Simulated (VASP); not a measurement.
# SnSe (Pnma) in VASP: notebook

Runs on SnSe. Level: PBE. Tasks: single point.

Everything below comes from runs of VASP 6.6.1. Logs are shortened: lines on timing, memory, paths and dates and some standing lists are left out, and cuts for length are marked.

### Step 1. The cell of the first run

The typed cell holds 8 atoms: a = 10.715 Å, b = 3.883 Å, c = 4.001 Å, α = 90.00°, β = 90.00°, γ = 90.00°.

### Step 2. Single point, PBE

Input file INCAR:

```
SYSTEM = SnSe
PREC = Accurate ; ENCUT = 500
EDIFF = 1E-6 ; ISMEAR = -1
SIGMA = 0.1 ; LREAL = .False.
LASPH = .True. ; NELM = 120
ALGO = Normal ; ISIF = 2
LWAVE = .False. ; LCHARG = .False.
GGA = PE ; NBANDS = 50
GGA_COMPAT = .False.
```

Input file KPOINTS:

```
Automatic mesh
0
Gamma
  2 6 6
  0 0 0
```

Input file POSCAR:

```
SnSe
1.0
   10.7154970049      0.0000000000      0.0000000000
    0.0000000000      3.8831344345      0.0000000000
    0.0000000000      0.0000000000      4.0006062649
Sn Se
4 4
Direct
    0.1137225729      0.2500000000     -0.0002989860
    0.3862774271      0.7500000000      0.4997010140
    0.6137225729      0.2500000000      0.5002989860
    0.8862774271      0.7500000000      1.0002989860
    0.3626702483      0.2500000000     -0.0002137454
    0.1373297517      0.7500000000      0.4997862546
    0.8626702483      0.2500000000      0.5002137454
    0.6373297517      0.7500000000      1.0002137454
```

Potentials or basis: VASP PAW PBE potentials, release 64 (Sn_d, Se).

On the command line:

```sh
cat potpaw_PBE.64/Sn_d/POTCAR potpaw_PBE.64/Se/POTCAR > POTCAR
mpirun -np 1 vasp_std > vasp.out
```

OUTCAR:

```text
SYSTEM = SnSe
   PREC = Accurate
   ENCUT = 500
   EDIFF = 1E-6
   ISMEAR = -1
   LREAL = .False.
   LASPH = .True.
   NELM = 120
   ISIF = 2
   GGA = PE

 ion  position               nearest neighbor table
   1  0.114  0.250  1.000-   5 2.67   6 2.80   6 2.80   6 2.80   6 2.80   4 3.12   4 3.12
   2  0.386  0.750  0.500-   6 2.67   5 2.80   5 2.80   5 2.80   5 2.80   3 3.12   3 3.12
   3  0.614  0.250  0.500-   7 2.67   8 2.80   8 2.80   8 2.80   8 2.80   2 3.12   2 3.12
   4  0.886  0.750  0.000-   8 2.67   7 2.80   7 2.80   7 2.80   7 2.80   1 3.12   1 3.12
   5  0.363  0.250  1.000-   1 2.67   2 2.80   2 2.80   2 2.80   2 2.80
   6  0.137  0.750  0.500-   2 2.67   1 2.80   1 2.80   1 2.80   1 2.80
   7  0.863  0.250  0.500-   3 2.67   4 2.80   4 2.80   4 2.80   4 2.80
   8  0.637  0.750  0.000-   4 2.67   3 2.80   3 2.80   3 2.80   3 2.80

  LATTYP: Found a simple orthorhombic cell.
 ALAT       =     3.8831344345
 B/A-ratio  =     1.0302518062
 C/A-ratio  =     2.7594967894

  Lattice vectors:

 A1 = (   0.0000000000,   3.8831344345,   0.0000000000)
 A2 = (   0.0000000000,   0.0000000000,   4.0006062649)
 A3 = (  10.7154970049,   0.0000000000,   0.0000000000)

Analysis of symmetry for initial positions (statically):
=====================================================================
 Subroutine PRICEL returns:
 Original cell was already a primitive cell.

 Routine SETGRP: Setting up the symmetry group for a
 simple orthorhombic supercell.

 Subroutine GETGRP returns: Found  8 space group operations
 (whereof  2 operations were pure point group operations)
 out of a pool of  8 trial point group operations.

The static configuration has the point symmetry S_2 .
 The point group associated with its full space group is D_2h.

Analysis of symmetry for dynamics (positions and initial velocities):
=====================================================================
 Subroutine PRICEL returns:
 Original cell was already a primitive cell.

 Routine SETGRP: Setting up the symmetry group for a
 simple orthorhombic supercell.

 Subroutine GETGRP returns: Found  8 space group operations
 (whereof  2 operations were pure point group operations)
 out of a pool of  8 trial point group operations.

The dynamic configuration has the point symmetry S_2 .
 The point group associated with its full space group is D_2h.

 Subroutine INISYM returns: Found  8 space group operations
 (whereof  2 operations are pure point group operations),
 and found     1 'primitive' translations

----------------------------------------------------------------------------------------

                                     Primitive cell

  volume of cell :     166.4641

  direct lattice vectors                    reciprocal lattice vectors
    10.715497005  0.000000000  0.000000000     0.093322783  0.000000000  0.000000000
     0.000000000  3.883134435  0.000000000     0.000000000  0.257523920  0.000000000
     0.000000000  0.000000000  4.000606265     0.000000000  0.000000000  0.249962114

  length of vectors
    10.715497005  3.883134435  4.000606265     0.093322783  0.257523920  0.249962114

  position of ions in fractional coordinates (direct lattice)
     0.113722573  0.250000000  0.999701014
     0.386277427  0.750000000  0.499701014
     0.613722573  0.250000000  0.500298986
     0.886277427  0.750000000  0.000298986
     0.362670248  0.250000000  0.999786255
     0.137329752  0.750000000  0.499786255
     0.862670248  0.250000000  0.500213745
     0.637329752  0.750000000  0.000213745

  ion indices of the primitive-cell ions
   primitive index   ion index
                 1           1
                 2           2
                 3           3
                 4           4
                 5           5
                 6           6
                 7           7
                 8           8

----------------------------------------------------------------------------------------

 KPOINTS: Automatic mesh

Automatic generation of k-mesh.
 Grid dimensions read from file:
 generate k-points for:    2    6    6

 Generating k-lattice:

  Cartesian coordinates                     Fractional coordinates (reciprocal lattice)
     0.046661391  0.000000000  0.000000000     0.500000000  0.000000000  0.000000000
     0.000000000  0.042920653  0.000000000     0.000000000  0.166666667  0.000000000
     0.000000000  0.000000000  0.041660352     0.000000000  0.000000000  0.166666667

  Length of vectors
     0.046661391  0.042920653  0.041660352

  Shift w.r.t. Gamma in fractional coordinates (k-lattice)
     0.000000000  0.000000000  0.000000000

 Subroutine IBZKPT returns following result:
 ===========================================

 Found     32 irreducible k-points:

 Following reciprocal coordinates:
            Coordinates               Weight
  0.000000  0.000000  0.000000      1.000000
  0.500000  0.000000  0.000000      1.000000
  0.000000  0.166667  0.000000      2.000000
  0.500000  0.166667  0.000000      2.000000
  0.000000  0.333333  0.000000      2.000000
  0.500000  0.333333  0.000000      2.000000
[... 16 lines left out ...]
  0.000000  0.500000  0.333333      2.000000
  0.500000  0.500000  0.333333      2.000000
 [... further k-points ...]
   k-points           NKPTS =     32   k-points in BZ     NKDIM =     32   number of bands    NBANDS=     50
   number of dos      NEDOS =    301   number of ions     NIONS =      8
   total plane-waves  NPLWV =  67200
   dimension x,y,z NGX =    80 NGY =   28 NGZ =   30
   dimension x,y,z NGXF=   160 NGYF=   56 NGZF=   60
   ions per type =               4   4
   NGX,Y,Z   is equivalent  to a cutoff of  12.41, 11.99, 12.47 a.u.
   NGXF,Y,Z  is equivalent  to a cutoff of  24.82, 23.97, 24.93 a.u.
 SYSTEM =  SnSe
   PREC   = accura    normal or accurate (medium, high low for compatibility)
   ISTART =      0    job   : 0-new  1-cont  2-samecut
   ICHARG =      2    charge: 1-file 2-atom 10-const
   ISPIN  =      1    spin polarized calculation?
   LNONCOLLINEAR =      F non collinear calculations
   LSORBIT =      F    spin-orbit coupling
   LASPH  =      T    aspherical Exc in radial PAW
   ENCUT  =  500.0 eV  36.75 Ry    6.06 a.u.  19.54  7.08  7.29*2*pi/ulx,y,z
   NELM   =    120;   NELMIN=  2; NELMDL= -5     # of ELM steps
   EDIFF  = 0.1E-05   stopping-criterion for ELM
   LREAL  =      F    real-space projection
   EDIFFG = 0.1E-04   stopping-criterion for IOM
   NSW    =      0    number of steps for IOM
   IBRION =     -1    ionic relax: 0-MD 1-quasi-New 2-CG
   NFREE  =      0    steps in history (QN), initial steepest desc. (CG)
   ISIF   =      2    stress and relaxation
   ISYM   =      2    0-nonsym 1-usesym 2-fastsym
   POTIM  = 0.5000    time-step for ionic-motion
   TEBEG  =    0.0;   TEEND  =   0.0 temperature during run
   PSTRESS=    0.0 pullay stress
   NELECT =      80.0000    total number of electrons
   NUPDOWN=      -1.0000    fix difference up-down
   EMIN   =  10.00;   EMAX   =-10.00  energy-range for DOS
   EFERMI =   0.00;   METHOD = LEGACY
   ISMEAR =    -1;   SIGMA  =   0.10  broadening in eV -4-tet -1-fermi 0-gaus
   EFERMI_NEDOS =   21; number of points for ismear=-14 and -15
   IALGO  =     38    algorithm
   IMIX   =      4    mixing-type and parameters
     AMIX     =   0.40;   BMIX     =  1.00
     AMIX_MAG =   1.60;   BMIX_MAG =  1.00
  volume/ion in A,a.u.               =      20.81       140.42
  Fermi-wavevector in a.u.,A,eV,Ry     =   1.282325  2.423242 22.372827  1.644356
  Thomas-Fermi vector in A             =   2.414643
   LORBIT       =      0    0 simple, 1 ext, 2 COOP (PROOUT), +10 PAW based schemes
   GGA     = PE    functional components
   LHFCALC =     F    Hartree Fock is set to
   AEXX    =    0.0000 exact exchange contribution
   IVDW    =     0    specifies the selected vdW correction
   LEPSILON=     F    determine dielectric tensor
   LRPA    =     F    only Hartree local field effects (RPA)
 non-spin polarized calculation
  energy-cutoff  :      500.00
  volume of cell :      166.46
 maximum number of plane-waves:      4264
 NGX is ok and might be reduce to    80

 number of electron      79.9999991 magnetization

 Free energy of the ion-electron system (eV)
  ---------------------------------------------------
  ext. energy  EPLUGINS =         0.00000000
  ---------------------------------------------------
  free energy    TOTEN  =       -30.25927652 eV

  energy without entropy =      -30.21969052  energy(sigma->0) =      -30.23948352

 E-fermi :   8.8324     XC(G=0): -10.9427

 val. band max:        8.8182148654   @ k =   0.0000   0.0000   0.3333
 cond. band min:       8.8600416796   @ k =   0.0000   0.1667   0.0000
 fundamental gap:      0.0418268142
 Fermi energy:         8.8324134980

 k-point     1 :       0.0000    0.0000    0.0000
  band No.  band energies     occupation
      1     -13.0860      2.00000
      2     -13.0733      2.00000
      3     -13.0730      2.00000
      4     -13.0551      2.00000
      5     -13.0515      2.00000
      6     -13.0514      2.00000
[... 42 lines left out ...]
     49      13.7461      0.00000
     50      13.9720      0.00000

 k-point     2 :       0.5000    0.0000    0.0000
  band No.  band energies     occupation
      1     -13.0770      2.00000
      2     -13.0770      2.00000
      3     -13.0646      2.00000
      4     -13.0646      2.00000
      5     -13.0559      2.00000
      6     -13.0559      2.00000
[... 42 lines left out ...]
     49      13.9532      0.00000
     50      13.9532      0.00000

 k-point     3 :       0.0000    0.1667    0.0000
  band No.  band energies     occupation
      1     -13.0809      2.00000
      2     -13.0700      2.00000
      3     -13.0646      2.00000
      4     -13.0573      2.00000
      5     -13.0493      2.00000
      6     -13.0299      2.00000
[... 1102 lines left out ...]
     49      14.1931      0.00000
     50      14.1935      0.00000

 k-point    24 :       0.5000    0.5000    0.3333
  band No.  band energies     occupation
      1     -13.0824      2.00000
      2     -13.0824      2.00000
      3     -13.0824      2.00000
      4     -13.0824      2.00000
      5     -13.0481      2.00000
      6     -13.0481      2.00000
[... 42 lines left out ...]
     49      15.4139      0.00000
     50      15.4139      0.00000

 [... further k-points ...]

------------------------ aborting loop because EDIFF is reached ----------------------------------------

  FORCE on cell =-STRESS in cart. coord.  units (eV):
  Direction    XX          YY          ZZ          XY          YZ          ZX
  --------------------------------------------------------------------------------------
  -------------------------------------------------------------------------------------
  Total       20.8865786     20.7988034     20.8097506      0.0000000      0.0000000      0.0000000
  in kB      201.0283603    200.1835456    200.2889094      0.0000000      0.0000000      0.0000000
  external PRESSURE =     200.5002717 kB  Pullay stress =       0.0000000 kB

 VOLUME and BASIS-vectors are now :
 -----------------------------------------------------------------------------
  energy-cutoff  :      500.00
  volume of cell :      166.46
      direct lattice vectors                 reciprocal lattice vectors
    10.715497005  0.000000000  0.000000000     0.093322783  0.000000000  0.000000000
     0.000000000  3.883134435  0.000000000     0.000000000  0.257523920  0.000000000
     0.000000000  0.000000000  4.000606265     0.000000000  0.000000000  0.249962114

 POSITION                                       TOTAL-FORCE (eV/Angst)
 -----------------------------------------------------------------------------------
      1.21859      0.97078      3.99941        -0.017047      0.000000     -0.000049
      4.13915      2.91235      1.99911         0.017047     -0.000000     -0.000049
      6.57634      0.97078      2.00150        -0.017047      0.000000      0.000049
      9.49690      2.91235      0.00120         0.017047     -0.000000      0.000049
      3.88619      0.97078      3.99975         0.013638      0.000000      0.001485
      1.47156      2.91235      1.99945        -0.013638      0.000000      0.001485
      9.24394      0.97078      2.00116         0.013638      0.000000     -0.001485
      6.82931      2.91235      0.00086        -0.013638      0.000000     -0.001485
 -----------------------------------------------------------------------------------
    total drift:                                0.000000      0.000000      0.000000

  FREE ENERGIE OF THE ION-ELECTRON SYSTEM (eV)
  ---------------------------------------------------
  free  energy   TOTEN  =       -30.2592765248 eV

  energy  without entropy=      -30.2196905172  energy(sigma->0) =      -30.23948352
```

It took 4.4 min on 1 thread of Oxide Virtual Turin-like, shared host; peak memory 0.32 GiB.

Results:

```
Free energy            : -30.2593 eV
Pressure               : 20.1 GPa
Largest force          : 0.017 eV/Å
Band gap on the k mesh : zero (bands 40 and 41 overlap by 0.48 eV)
```

Forces in eV/Å, atoms in the order of the input:
```
Sn  -0.017  0.000  0.000
Sn   0.017  0.000  0.000
Sn  -0.017  0.000  0.000
Sn   0.017  0.000  0.000
Se   0.014  0.000  0.001
Se  -0.014  0.000  0.001
Se   0.014  0.000 -0.001
Se  -0.014  0.000 -0.001
```

Caveat: the cell stands under pressure; semilocal functionals underestimate gaps, and a narrow one can read as zero; spin-orbit coupling is left out, which moves the levels of the heavy elements.

### Step 3. Single point, PBE

This run uses another cell than the first one, of 22.94 Å³/atom.

Input file INCAR:

```
SYSTEM = SnSe
ALGO = Normal
EDIFF = 1E-6
ENCUT = 500
GGA = PE
GGA_COMPAT = .FALSE.
ISIF = 2
ISMEAR = -1
LASPH = .TRUE.
LCHARG = .FALSE.
LREAL = .FALSE.
LWAVE = .FALSE.
NBANDS = 50
NELM = 120
PREC = Accurate
SIGMA = 0.1
```

Input file KPOINTS:

```
k-points
0
G
  2 6 6
  0 0 0
```

Input file POSCAR:

```
SnSe
1.0
   11.0810158124      0.0000000000      0.0000000000
    0.0000000000      4.0538247330      0.0000000000
    0.0000000000      0.0000000000      4.0849820969
Sn Se
4 4
Direct
    0.1161590888      0.2500000000      0.0000315258
    0.3838409112      0.7500000000      0.5000315258
    0.6161590888      0.2500000000      0.4999684742
    0.8838409112      0.7500000000      0.9999684742
    0.3607565859      0.2500000000     -0.0001247571
    0.1392434141      0.7500000000      0.4998752429
    0.8607565859      0.2500000000      0.5001247571
    0.6392434141      0.7500000000      1.0001247571
```

Potentials or basis: VASP PAW PBE potentials, release 64 (Sn_d, Se).

On the command line:

```sh
cat potpaw_PBE.64/Sn_d/POTCAR potpaw_PBE.64/Se/POTCAR > POTCAR
mpirun -np 1 vasp_std > vasp.out
```

OUTCAR:

```text
SYSTEM = SnSe
   EDIFF = 1E-6
   ENCUT = 500
   GGA = PE
   ISIF = 2
   ISMEAR = -1
   LASPH = .TRUE.
   LREAL = .FALSE.
   NELM = 120
   PREC = Accurate

 ion  position               nearest neighbor table
   1  0.116  0.250  0.000-   5 2.71   6 2.89   6 2.89   6 2.89   6 2.89   4 3.28   4 3.28
   2  0.384  0.750  0.500-   6 2.71   5 2.89   5 2.89   5 2.89   5 2.89   3 3.28   3 3.28
   3  0.616  0.250  0.500-   7 2.71   8 2.89   8 2.89   8 2.89   8 2.89   2 3.28   2 3.28
   4  0.884  0.750  1.000-   8 2.71   7 2.89   7 2.89   7 2.89   7 2.89   1 3.28   1 3.28
   5  0.361  0.250  1.000-   1 2.71   2 2.89   2 2.89   2 2.89   2 2.89
   6  0.139  0.750  0.500-   2 2.71   1 2.89   1 2.89   1 2.89   1 2.89
   7  0.861  0.250  0.500-   3 2.71   4 2.89   4 2.89   4 2.89   4 2.89
   8  0.639  0.750  0.000-   4 2.71   3 2.89   3 2.89   3 2.89   3 2.89

  LATTYP: Found a simple orthorhombic cell.
 ALAT       =     4.0538247330
 B/A-ratio  =     1.0076859179
 C/A-ratio  =     2.7334718549

  Lattice vectors:

 A1 = (   0.0000000000,   4.0538247330,   0.0000000000)
 A2 = (   0.0000000000,   0.0000000000,   4.0849820969)
 A3 = (  11.0810158124,   0.0000000000,   0.0000000000)

[... 197 lines left out ...]
      1     -14.2557      2.00000
      2     -14.2542      2.00000
      3     -14.2469      2.00000
      4     -14.2415      2.00000
      5     -14.2354      2.00000
      6     -14.2327      2.00000
[... 1261 lines left out ...]
     49      13.6485      0.00000
     50      13.6485      0.00000

 [... further k-points ...]

------------------------ aborting loop because EDIFF is reached ----------------------------------------

  FORCE on cell =-STRESS in cart. coord.  units (eV):
  Direction    XX          YY          ZZ          XY          YZ          ZX
  --------------------------------------------------------------------------------------
  -------------------------------------------------------------------------------------
  Total       11.5034272     11.4734324     11.4651457      0.0000000     -0.0000000      0.0000000
  in kB      100.4391736    100.1772815    100.1049286      0.0000000     -0.0000000      0.0000000
  external PRESSURE =     100.2404612 kB  Pullay stress =       0.0000000 kB

 VOLUME and BASIS-vectors are now :
 -----------------------------------------------------------------------------
  energy-cutoff  :      500.00
  volume of cell :      183.50
      direct lattice vectors                 reciprocal lattice vectors
    11.081015812  0.000000000  0.000000000     0.090244434  0.000000000  0.000000000
     0.000000000  4.053824733  0.000000000     0.000000000  0.246680620  0.000000000
     0.000000000  0.000000000  4.084982097     0.000000000  0.000000000  0.244799114

 POSITION                                       TOTAL-FORCE (eV/Angst)
 -----------------------------------------------------------------------------------
      1.28716      1.01346      0.00013        -0.007123      0.000000     -0.000557
      4.25335      3.04037      2.04262         0.007123     -0.000000     -0.000557
      6.82767      1.01346      2.04236        -0.007123     -0.000000      0.000557
      9.79386      3.04037      4.08485         0.007123      0.000000      0.000557
      3.99755      1.01346      4.08447         0.005454      0.000000      0.001574
      1.54296      3.04037      2.04198        -0.005454     -0.000000      0.001574
      9.53806      1.01346      2.04300         0.005454      0.000000     -0.001574
      7.08347      3.04037      0.00051        -0.005454     -0.000000     -0.001574
 -----------------------------------------------------------------------------------
    total drift:                                0.000000     -0.000000      0.000000

  FREE ENERGIE OF THE ION-ELECTRON SYSTEM (eV)
  ---------------------------------------------------
  free  energy   TOTEN  =       -31.8170732569 eV

  energy  without entropy=      -31.7873891092  energy(sigma->0) =      -31.80223118
```

stdout:

```text
POSCAR found type information on POSCAR SnSe
 POSCAR found :  2 types and       8 ions
 scaLAPACK will be used
 LDA part: xc-table for (Slater+PW92), standard interpolation
 POSCAR, INCAR and KPOINTS ok, starting setup
 FFT: planning ... GRIDC
 FFT: planning ... GRID_SOFT
 FFT: planning ... GRID
 WAVECAR not read
 entering main loop
```

Wall time 5.4 min (1 thread of Oxide Virtual Turin-like, shared host); peak memory 0.34 GiB.

What came out:

```yaml
Free_energy: -31.8171 eV
Pressure: 10.0 GPa
Largest_force: 0.007 eV/Å
Band_gap_on_the_k_mesh: zero (filled and empty bands touch)
```

Forces on the atoms (eV/Å):
```
Sn  -0.007  0.000 -0.001
Sn   0.007  0.000 -0.001
Sn  -0.007  0.000  0.001
Sn   0.007  0.000  0.001
Se   0.005  0.000  0.002
Se  -0.005  0.000  0.002
Se   0.005  0.000 -0.002
Se  -0.005  0.000 -0.002
```

Caveat: the cell stands under pressure; semilocal functionals underestimate gaps, and a narrow one can read as zero; spin-orbit coupling is left out, which moves the levels of the heavy elements.

The gap in the log of VASP goes by the Fermi energy; the results here count the filled bands.